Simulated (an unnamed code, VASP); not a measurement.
# Two plane-wave programs on NbTe

```
Nb Te
1.0
     0.00000    3.18466    3.18466
     3.18466    0.00000    3.18466
     3.18466    3.18466    0.00000
Nb Te
1 1
Direct
  0.00000 0.00000 0.00000
  0.25785 0.25785 0.24215
```

Alike in both runs: task single point; functional PBE; k mesh 10 × 10 × 10; occupations gaussian, width 0.05 eV; collinear spin.

|  | VASP | unnamed code |
| --- | --- | --- |
| version | VASP 6.6.1 | unnamed code |
| potentials or method | VASP PAW PBE potentials, release 64 (Nb_sv, Te), cutoff 520 eV | scalar-relativistic, plane waves, PAW |
| valence electrons in the cell | 19 | 29 |

|  | VASP | unnamed code | unnamed code less VASP |
| --- | --- | --- | --- |
| pressure (GPa) | 0.0 | 0.1 | +0.11 |
| traceless stress, the component that is largest in VASP (GPa) | -1.43 | -1.44 | -0.010 |
| rms of the force components (eV/Å) | 0.242 | 0.243 | +0.0012 |
| net moment per atom (μB) | 1.11 | 1.11 | 0.000 |
| size of the moment on the site where the two differ most (μB) | 1.59 | 1.49 | -0.106 |

Site moments also hang on the region over which each program counts them. Atom by atom the forces differ by 0.001 eV/Å (rms over components). VASP's potentials hold 19 valence electrons a cell and the unnamed code's 29, so a difference there can come from the potentials and not from the codes.

Neither program's run includes spin-orbit coupling.
